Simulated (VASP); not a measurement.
A run of VASP 6.6.1:

INCAR

```
SYSTEM = Sb
ALGO = Normal ; EDIFF = 1E-6
ENCUT = 500 ; GGA = PS
GGA_COMPAT = .False. ; ISIF = 2
ISMEAR = 0 ; LASPH = .True.
LCHARG = .False. ; LREAL = .False.
LWAVE = .False. ; NBANDS = 8
NELM = 120 ; PREC = Accurate
SIGMA = 0.1
```

KPOINTS

```
k-points
0
Gamma
  20 20 20
  0 0 0
```

File POSCAR:

```
Sb
1.0
    3.0614262606      0.0000000000      0.0000000000
    0.0000000000      3.0614262606      0.0000000000
    0.0000000000      0.0000000000      3.0614262606
Sb
1
Direct
    0.0000000000      0.0000000000      0.0000000000
```

Potentials or basis: VASP PAW PBE potentials, release 64 (Sb).

The run is started by

```sh
$ cat potpaw_PBE.64/Sb/POTCAR > POTCAR
$ mpirun -np 1 vasp_std > vasp.out
```

Hardware: 1 thread of Intel Xeon 8481C, with other jobs on the host.

Question: Estimate the wall time of this run.

Answer: Run time: 17 s on 1 thread of Intel Xeon 8481C, with other jobs on the host, peak memory 0.19 GiB. Counts: scf iterations 9, k points 286.
